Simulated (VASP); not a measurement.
Crystal: Pb.

```
Pb
1.0
     0.00000    3.52780    3.52780
     3.52780    0.00000    3.52780
     3.52780    3.52780    0.00000
Pb
2
Direct
  0.00000 0.00000 0.00000
  0.25000 0.25000 0.25000
```

This isn't the form of Pb at room conditions, which is fcc.

Base run:

* Program: VASP 6.6.1
* Functional: PBEsol
* Potentials or basis: VASP PAW PBE potentials, release 64 (Pb_d)
* Cutoff: 400 eV
* k mesh: 9 × 9 × 9
* Occupations: fermi-dirac, width 0.05 eV
* Spin: no spin polarisation

Its results: band gap on the k mesh zero (bands 14 and 15 overlap by 1.01 eV); pressure -1.7 GPa.

Q: The run is repeated on the same cell with these changes: functional from PBEsol to r2SCAN; cutoff from 400 eV to 440 eV. What comes out?

A: Band gap on the k mesh zero (bands 14 and 15 overlap by 1.06 eV); pressure -1.2 GPa.

Caveats: the PAW data sets were made with another functional, which shifts forces and pressure a little; spin-orbit coupling is left out, which moves the levels of the heavy elements.

Time and hardware: of two timed runs behind this (inputs of 2 atoms), the shorter needed 62 s of wall time and the longer 3.8 min, on one MPI rank of Intel Xeon 8481C. Launch command: `mpirun -np 1 vasp_std > vasp.out`. The hosts were shared with other jobs, which can slow a run.
